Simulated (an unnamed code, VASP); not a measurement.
Al: VASP beside the unnamed code

```
CELL_PARAMETERS angstrom
2.66768 0.00000 0.00000
-1.33384 2.31028 0.00000
0.00000 0.00000 4.92353
ATOMIC_POSITIONS crystal
Al 0.66667 0.33333 0.75000
Al 0.33333 0.66667 0.25000
```

Change from the starting cell: strain -0.050 along x and y, +0.050 along z, atoms carried along.

Alike in both runs: task single point; functional r2SCAN; k mesh 24 × 24 × 14; occupations gaussian, width 0.15 eV; no spin polarisation.

|  | VASP | unnamed code |
| --- | --- | --- |
| version | VASP 6.6.1 | unnamed code |
| potentials or method | VASP PAW PBE potentials, release 64 (Al) | scalar-relativistic, plane waves, PAW |
| plane-wave cutoff (eV) | 520 | 500 |
| valence electrons in the cell | 6 | 6 |

|  | VASP | unnamed code | unnamed code less VASP |
| --- | --- | --- | --- |
| gap on the k mesh at the Fermi level (eV) | none | none | - |
| pressure (GPa) | 7.2 | 7.6 | +0.37 |
| traceless stress, the component that is largest in VASP (GPa) | -9.35 | -9.39 | -0.039 |

VASP's potentials were made for PBE, not for r2SCAN. A gap of «none» marks a metal or a gap that the smearing closes. The functional is the same, so the differences come from potentials, cutoffs and numerics.

Time and hardware:

- unnamed code: 15 s of wall time on 2 threads of an Intel Xeon at 2.5 GHz (Skylake/Cascade Lake), started by `dft run input.yaml --threads 2 --pin off --max-ram 5120MiB --backend cpu --events-out ev --progress --plain --runs-dir out`.

Each run was timed once on a shared host, so it is rough. A run may also have computed things that aren't shown. The unnamed code was a development build.
